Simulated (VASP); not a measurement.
Input of a VASP 6.6.1 run:

The input INCAR:

```
SYSTEM = CsPbBr3
ALGO = Normal
EDIFF = 1E-6
ENCUT = 520
GGA = PE
ISIF = 2
ISMEAR = 0
LASPH = .TRUE.
LCHARG = .FALSE.
LREAL = .FALSE.
LWAVE = .FALSE.
NBANDS = 30
NELM = 80
PREC = Accurate
SIGMA = 0.02
```

File KPOINTS:

```
k-points
0
G
  6 6 6
  0 0 0
```

Contents of POSCAR:

```
CsPbBr3
1.0
    6.1204498302      0.0000000000      0.0000000000
    0.0000000000      6.1204498302      0.0000000000
    0.0000000000      0.0000000000      6.1204498302
Cs Pb Br
1 1 3
Direct
    0.0000000000      0.0000000000      0.0000000000
    0.5000000000      0.5000000000      0.5000000000
    0.0000000000      0.5000000000      0.5000000000
    0.5000000000      0.0000000000      0.5000000000
    0.5000000000      0.5000000000      0.0000000000
```

Potentials or basis: VASP PAW PBE potentials, release 64 (Cs_sv, Pb_d, Br).

Command:

```console
$ cat potpaw_PBE.64/Cs_sv/POTCAR potpaw_PBE.64/Pb_d/POTCAR potpaw_PBE.64/Br/POTCAR > POTCAR
$ mpirun -np 1 vasp_std > vasp.out
```

**Question.** Estimate the band gap on the k mesh.

**Answer.** 1.96 eV.

**Question.** What does it give for the pressure?

**Answer.** -1.0 GPa.

Caveat: spin-orbit coupling is left out, which moves the levels of the heavy elements. A k mesh can miss the band edges.

Timing: the PBE single point behind this (5 atoms in its input) took 71 s (wall time) on one MPI rank of Intel Xeon 8481C. The host was shared with other jobs, which can slow a run.
